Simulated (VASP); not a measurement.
# Li (Im-3m) in VASP: single point with PBEsol

Aim: the single point of Li with PBEsol.

Program: VASP 6.6.1. These are calculated values, not measurements. Logs are shortened: lines on timing, memory, paths and dates and some standing lists are left out, and cuts for length are marked.

## Step 1: The cell of the first run

It takes space group Im-3m (No. 229, cubic). Conventional cell: a = 3.503 Å, b = 3.503 Å, c = 3.503 Å, α = 90.00°, β = 90.00°, γ = 90.00°. Li (site symmetry m-3m) has 14 Li at 3.03 to 3.50 Å within 4.0 Å.

## Step 2: Single point, PBEsol (21.49 Å³/atom)

INCAR

```
SYSTEM = Li
ALGO = Normal ; EDIFF = 1E-6
ENCUT = 750 ; GGA = PS
GGA_COMPAT = .False. ; ISIF = 2
ISMEAR = 0 ; LASPH = .True.
LCHARG = .True. ; LELF = .True.
LREAL = .False. ; LVHAR = .True.
LWAVE = .False. ; NBANDS = 8
NELM = 120 ; PREC = Accurate
SIGMA = 0.05
```

KPOINTS

```
k-points
0
Gamma
  18 18 18
  0 0 0
```

POSCAR

```
Li
1.0
   -1.7514904445      1.7514904445      1.7514904445
    1.7514904445     -1.7514904445      1.7514904445
    1.7514904445      1.7514904445     -1.7514904445
Li
1
Direct
    0.0000000000      0.0000000000      0.0000000000
```

Potentials or basis: VASP PAW PBE potentials, release 64 (Li_sv).

Launch:

```
$ cat potpaw_PBE.64/Li_sv/POTCAR > POTCAR
$ mpirun -np 1 vasp_std > vasp.out
```

OUTCAR:

```text
SYSTEM = Li
   EDIFF = 1E-6
   ENCUT = 750
   GGA = PS
   ISIF = 2
   ISMEAR = 0
   LASPH = .True.
   LREAL = .False.
   NELM = 120
   PREC = Accurate

 ion  position               nearest neighbor table
   1  0.000  0.000  0.000-

  LATTYP: Found a body centered cubic cell.
 ALAT       =     3.5029808890

  Lattice vectors:

 A1 = (  -1.7514904445,   1.7514904445,   1.7514904445)
 A2 = (   1.7514904445,  -1.7514904445,   1.7514904445)
 A3 = (   1.7514904445,   1.7514904445,  -1.7514904445)

Analysis of symmetry for initial positions (statically):
=====================================================================
 Subroutine PRICEL returns:
 Original cell was already a primitive cell.

 Routine SETGRP: Setting up the symmetry group for a
 body centered cubic supercell.

 Subroutine GETGRP returns: Found 48 space group operations
 (whereof 48 operations were pure point group operations)
 out of a pool of 48 trial point group operations.

The static configuration has the point symmetry O_h .

Analysis of symmetry for dynamics (positions and initial velocities):
=====================================================================
 Subroutine PRICEL returns:
 Original cell was already a primitive cell.

 Routine SETGRP: Setting up the symmetry group for a
 body centered cubic supercell.

 Subroutine GETGRP returns: Found 48 space group operations
 (whereof 48 operations were pure point group operations)
 out of a pool of 48 trial point group operations.

The dynamic configuration has the point symmetry O_h .

 Subroutine INISYM returns: Found 48 space group operations
 (whereof 48 operations are pure point group operations),
 and found     1 'primitive' translations

----------------------------------------------------------------------------------------

                                     Primitive cell

  volume of cell :      21.4923

  direct lattice vectors                    reciprocal lattice vectors
    -1.751490444  1.751490444  1.751490444     0.000000000  0.285471155  0.285471155
     1.751490444 -1.751490444  1.751490444     0.285471155  0.000000000  0.285471155
     1.751490444  1.751490444 -1.751490444     0.285471155  0.285471155  0.000000000

  length of vectors
     3.033670439  3.033670439  3.033670439     0.403717179  0.403717179  0.403717179

  position of ions in fractional coordinates (direct lattice)
     0.000000000  0.000000000  0.000000000

  ion indices of the primitive-cell ions
   primitive index   ion index
                 1           1

----------------------------------------------------------------------------------------

 KPOINTS: k-points

Automatic generation of k-mesh.
 Grid dimensions read from file:
 generate k-points for:   18   18   18

 Generating k-lattice:

  Cartesian coordinates                     Fractional coordinates (reciprocal lattice)
     0.000000000  0.015859509  0.015859509     0.055555556  0.000000000  0.000000000
     0.015859509  0.000000000  0.015859509     0.000000000  0.055555556  0.000000000
     0.015859509  0.015859509  0.000000000     0.000000000  0.000000000  0.055555556

  Length of vectors
     0.022428732  0.022428732  0.022428732

  Shift w.r.t. Gamma in fractional coordinates (k-lattice)
     0.000000000  0.000000000  0.000000000

 Subroutine IBZKPT returns following result:
 ===========================================

 Found    195 irreducible k-points:

 Following reciprocal coordinates:
            Coordinates               Weight
  0.000000  0.000000  0.000000      1.000000
  0.055556  0.000000  0.000000     12.000000
  0.111111  0.000000  0.000000     12.000000
  0.166667  0.000000  0.000000     12.000000
  0.222222  0.000000  0.000000     12.000000
  0.277778  0.000000  0.000000     12.000000
[... 16 lines left out ...]
  0.333333  0.111111  0.000000     48.000000
  0.388889  0.111111  0.000000     48.000000
 [... further k-points ...]
   k-points           NKPTS =    195   k-points in BZ     NKDIM =    195   number of bands    NBANDS=      8
   number of dos      NEDOS =    301   number of ions     NIONS =      1
   total plane-waves  NPLWV =  21952
   dimension x,y,z NGX =    28 NGY =   28 NGZ =   28
   dimension x,y,z NGXF=    56 NGYF=   56 NGZF=   56
   ions per type =               1
   NGX,Y,Z   is equivalent  to a cutoff of  15.34, 15.34, 15.34 a.u.
   NGXF,Y,Z  is equivalent  to a cutoff of  30.69, 30.69, 30.69 a.u.
 SYSTEM =  Li
   PREC   = accura    normal or accurate (medium, high low for compatibility)
   ISTART =      0    job   : 0-new  1-cont  2-samecut
   ICHARG =      2    charge: 1-file 2-atom 10-const
   ISPIN  =      1    spin polarized calculation?
   LNONCOLLINEAR =      F non collinear calculations
   LSORBIT =      F    spin-orbit coupling
   LASPH  =      T    aspherical Exc in radial PAW
   ENCUT  =  750.0 eV  55.12 Ry    7.42 a.u.   6.77  6.77  6.77*2*pi/ulx,y,z
   NELM   =    120;   NELMIN=  2; NELMDL= -5     # of ELM steps
   EDIFF  = 0.1E-05   stopping-criterion for ELM
   LREAL  =      F    real-space projection
   EDIFFG = 0.1E-04   stopping-criterion for IOM
   NSW    =      0    number of steps for IOM
   IBRION =     -1    ionic relax: 0-MD 1-quasi-New 2-CG
   NFREE  =      0    steps in history (QN), initial steepest desc. (CG)
   ISIF   =      2    stress and relaxation
   ISYM   =      2    0-nonsym 1-usesym 2-fastsym
   POTIM  = 0.5000    time-step for ionic-motion
   TEBEG  =    0.0;   TEEND  =   0.0 temperature during run
   PSTRESS=    0.0 pullay stress
   NELECT =       3.0000    total number of electrons
   NUPDOWN=      -1.0000    fix difference up-down
   EMIN   =  10.00;   EMAX   =-10.00  energy-range for DOS
   EFERMI =   0.00;   METHOD = LEGACY
   ISMEAR =     0;   SIGMA  =   0.05  broadening in eV -4-tet -1-fermi 0-gaus
   EFERMI_NEDOS =   21; number of points for ismear=-14 and -15
   IALGO  =     38    algorithm
   IMIX   =      4    mixing-type and parameters
     AMIX     =   0.40;   BMIX     =  1.00
     AMIX_MAG =   1.60;   BMIX_MAG =  1.00
  volume/ion in A,a.u.               =      21.49       145.04
  Fermi-wavevector in a.u.,A,eV,Ry     =   0.849221  1.604795  9.812203  0.721177
  Thomas-Fermi vector in A             =   1.965008
   LORBIT       =      0    0 simple, 1 ext, 2 COOP (PROOUT), +10 PAW based schemes
   GGA     = PS    functional components
   LHFCALC =     F    Hartree Fock is set to
   AEXX    =    0.0000 exact exchange contribution
   IVDW    =     0    specifies the selected vdW correction
   LEPSILON=     F    determine dielectric tensor
   LRPA    =     F    only Hartree local field effects (RPA)
 non-spin polarized calculation
 Gauss-broadening in eV      SIGMA  =   0.05
  energy-cutoff  :      750.00
  volume of cell :       21.49
 maximum number of plane-waves:      1048
   NGX = 13   NGY = 13   NGZ = 13

 number of electron       2.9999999 magnetization

 Free energy of the ion-electron system (eV)
  ---------------------------------------------------
  ext. energy  EPLUGINS =         0.00000000
  ---------------------------------------------------
  free energy    TOTEN  =        -1.96439845 eV

  energy without entropy =       -1.96371561  energy(sigma->0) =       -1.96405703

 E-fermi :   0.4727     XC(G=0):  -6.8766

 val. band max:        0.4542667887   @ k =  -0.4444   0.4444   0.0556
 cond. band min:       0.4962904153   @ k =   0.3333   0.1667   0.0000
 fundamental gap:      0.0420236265
 Fermi energy:         0.4726600405

 k-point     1 :       0.0000    0.0000    0.0000
  band No.  band energies     occupation
      1     -45.5362      2.00000
      2      -3.0200      2.00000
      3      14.5076      0.00000
      4      14.5076      0.00000
      5      14.5076      0.00000
      6      19.1062      0.00000
      7      19.1062      0.00000
      8      19.1062      0.00000

 k-point     2 :       0.0556    0.0000    0.0000
  band No.  band energies     occupation
      1     -45.5357      2.00000
      2      -2.9630      2.00000
      3      14.1262      0.00000
      4      14.2157      0.00000
      5      14.4099      0.00000
      6      18.1654      0.00000
      7      18.3181      0.00000
      8      19.4318      0.00000

 k-point     3 :       0.1111    0.0000    0.0000
  band No.  band energies     occupation
      1     -45.5344      2.00000
      2      -2.7918      2.00000
      3      12.9894      0.00000
      4      13.5595      0.00000
      5      14.1283      0.00000
      6      17.1693      0.00000
      7      17.2521      0.00000
      8      19.0228      0.00000

 k-point     4 :       0.1667    0.0000    0.0000
  band No.  band energies     occupation
      1     -45.5322      2.00000
      2      -2.5054      2.00000
      3      11.3845      0.00000
      4      12.8204      0.00000
      5      13.7115      0.00000
      6      16.2927      0.00000
      7      16.7109      0.00000
      8      18.9630      0.00000

 k-point     5 :       0.2222    0.0000    0.0000
  band No.  band energies     occupation
      1     -45.5296      2.00000
      2      -2.1048      2.00000
      3       9.6653      0.00000
      4      12.1277      0.00000
      5      13.2390      0.00000
      6      15.4724      0.00000
      7      16.5430      0.00000
      8      19.1993      0.00000

 k-point     6 :       0.2778    0.0000    0.0000
  band No.  band energies     occupation
      1     -45.5268      2.00000
      2      -1.5930      2.00000
      3       7.9990      0.00000
      4      11.5329      0.00000
      5      12.7844      0.00000
      6      14.7983      0.00000
      7      16.5317      0.00000
      8      19.6677      0.00000

 k-point     7 :       0.3333    0.0000    0.0000
  band No.  band energies     occupation
      1     -45.5241      2.00000
      2      -0.9784      2.00000
      3       6.4572      0.00000
      4      11.0581      0.00000
      5      12.3970      0.00000
      6      14.2729      0.00000
      7      16.6114      0.00000
      8      20.3135      0.00000

 k-point     8 :       0.3889    0.0000    0.0000
  band No.  band energies     occupation
      1     -45.5219      2.00000
      2      -0.2881      2.00000
      3       5.0931      0.00000
      4      10.7140      0.00000
      5      12.1054      0.00000
      6      13.8972      0.00000
      7      16.7293      0.00000
      8      21.0764      0.00000

 k-point     9 :       0.4444    0.0000    0.0000
  band No.  band energies     occupation
      1     -45.5205      2.00000
      2       0.3850      1.98685
      3       4.0119      0.00000
      4      10.5059      0.00000
      5      11.9254      0.00000
      6      13.6716      0.00000
      7      16.8317      0.00000
      8      21.8298      0.00000

 k-point    10 :       0.5000    0.0000    0.0000
  band No.  band energies     occupation
      1     -45.5200      2.00000
      2       0.7258      0.00000
      3       3.5345      0.00000
      4      10.4362      0.00000
      5      11.8646      0.00000
      6      13.5964      0.00000
      7      16.8723      0.00000
      8      22.2082      0.00000
[... 78 lines left out ...]
 k-point    18 :       0.4444    0.0556    0.0000
  band No.  band energies     occupation
      1     -45.5201      2.00000
      2       0.6846      0.00000
      3       3.6773      0.00000
      4      10.1871      0.00000
      5      11.3394      0.00000
      6      14.4145      0.00000
      7      16.9885      0.00000
      8      22.0823      0.00000

 k-point    19 :       0.1111    0.1111    0.0000
  band No.  band energies     occupation
      1     -45.5310      2.00000
      2      -2.3330      2.00000
      3      11.2839      0.00000
      4      11.6155      0.00000
      5      13.0257      0.00000
      6      16.6364      0.00000
      7      16.9238      0.00000
      8      19.1128      0.00000

 k-point    20 :       0.1667    0.1111    0.0000
  band No.  band energies     occupation
      1     -45.5285      2.00000
      2      -1.9318      2.00000
      3       9.6948      0.00000
      4      10.8643      0.00000
      5      12.4517      0.00000
      6      16.5482      0.00000
      7      16.8070      0.00000
      8      19.3792      0.00000

 k-point    21 :       0.2222    0.1111    0.0000
  band No.  band energies     occupation
      1     -45.5259      2.00000
      2      -1.4181      2.00000
      3       8.0581      0.00000
      4      10.2868      0.00000
      5      11.9389      0.00000
      6      16.3590      0.00000
      7      16.7997      0.00000
      8      19.7871      0.00000

 k-point    22 :       0.2778    0.1111    0.0000
  band No.  band energies     occupation
      1     -45.5234      2.00000
      2      -0.7996      2.00000
      3       6.5275      0.00000
      4       9.8319      0.00000
      5      11.5171      0.00000
      6      16.0731      0.00000
      7      16.9631      0.00000
      8      20.3233      0.00000

 k-point    23 :       0.3333    0.1111    0.0000
  band No.  band energies     occupation
      1     -45.5214      2.00000
      2      -0.1008      2.00000
      3       5.1634      0.00000
      4       9.5035      0.00000
      5      11.2056      0.00000
      6      15.8260      0.00000
      7      17.1795      0.00000
      8      20.9522      0.00000

 k-point    24 :       0.3889    0.1111    0.0000
  band No.  band energies     occupation
      1     -45.5201      2.00000
      2       0.5903      0.00088
      3       4.0687      0.00000
      4       9.3049      0.00000
      5      11.0151      0.00000
      6      15.6656      0.00000
      7      17.3642      0.00000
      8      21.6329      0.00000

 [... further k-points ...]
[... 5 lines left out ...]
  --------------------------------------------------------------------------------------
  -------------------------------------------------------------------------------------
  Total       -0.1141702     -0.1141702     -0.1141702     -0.0000000     -0.0000000      0.0000000
  in kB       -8.5109871     -8.5109871     -8.5109871     -0.0000000     -0.0000000      0.0000000
  external PRESSURE =      -8.5109871 kB  Pullay stress =       0.0000000 kB

 VOLUME and BASIS-vectors are now :
 -----------------------------------------------------------------------------
  energy-cutoff  :      750.00
  volume of cell :       21.49
      direct lattice vectors                 reciprocal lattice vectors
    -1.751490444  1.751490444  1.751490444     0.000000000  0.285471155  0.285471155
     1.751490444 -1.751490444  1.751490444     0.285471155  0.000000000  0.285471155
     1.751490444  1.751490444 -1.751490444     0.285471155  0.285471155  0.000000000

 POSITION                                       TOTAL-FORCE (eV/Angst)
 -----------------------------------------------------------------------------------
      0.00000      0.00000      0.00000         0.000000      0.000000      0.000000
 -----------------------------------------------------------------------------------
    total drift:                               -0.000000     -0.000000     -0.000000

  FREE ENERGIE OF THE ION-ELECTRON SYSTEM (eV)
  ---------------------------------------------------
  free  energy   TOTEN  =        -1.9643984537 eV

  energy  without entropy=       -1.9637156115  energy(sigma->0) =       -1.96405703
```

Wall time 38 s (1 thread of Intel Xeon (Emerald Rapids), shared host); peak memory 0.18 GiB.

Results:

| Property | Result |
| --- | --- |
| Free energy | -1.9644 eV |
| Pressure | -0.9 GPa |
| Band gap on the k mesh | zero (an odd number of electrons rules out a gap without spin polarisation) |

Caveat: the PAW data sets were made with another functional, which shifts forces and pressure a little.

The gap in the log of VASP goes by the Fermi energy; the results here count the filled bands.